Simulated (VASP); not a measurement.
Input of a VASP 6.6.1 run:

The input INCAR:

```
SYSTEM = Mo
  PREC = Accurate
  ENCUT = 500
  EDIFF = 1E-6
  ISMEAR = 0
  SIGMA = 0.3
  LREAL = .FALSE.
  LASPH = .TRUE.
  NELM = 120
  ALGO = Normal
  ISIF = 2
  LWAVE = .FALSE.
  LCHARG = .FALSE.
  GGA = PE
  NBANDS = 13
  GGA_COMPAT = .FALSE.
```

Contents of KPOINTS:

```
Automatic mesh
0
G
  18 18 18
  0 0 0
```

The input POSCAR:

```
Mo
1.0
   -1.5646825989      1.5646825989      1.5646825989
    1.5646825989     -1.5646825989      1.5646825989
    1.5646825989      1.5646825989     -1.5646825989
Mo
1
Direct
    0.0000000000      0.0000000000      0.0000000000
```

Potentials or basis: VASP PAW PBE potentials, release 64 (Mo_sv).

The run is started by

```bash
$ cat potpaw_PBE.64/Mo_sv/POTCAR > POTCAR
$ mpirun -np 1 vasp_std > vasp.out
```

Q: What does it give for the pressure?

A: 9.0 GPa.

Q: Predict the band gap on the k mesh.

A: Zero (bands 7 and 8 overlap by 5.50 eV).

Caveat: the cell stands under pressure; so wide a smearing shifts energies and pressures.

Timing: the PBE single point behind this took 15 s (wall time) on one MPI rank of Intel Xeon 8481C. The host was shared with other jobs, which can slow a run.
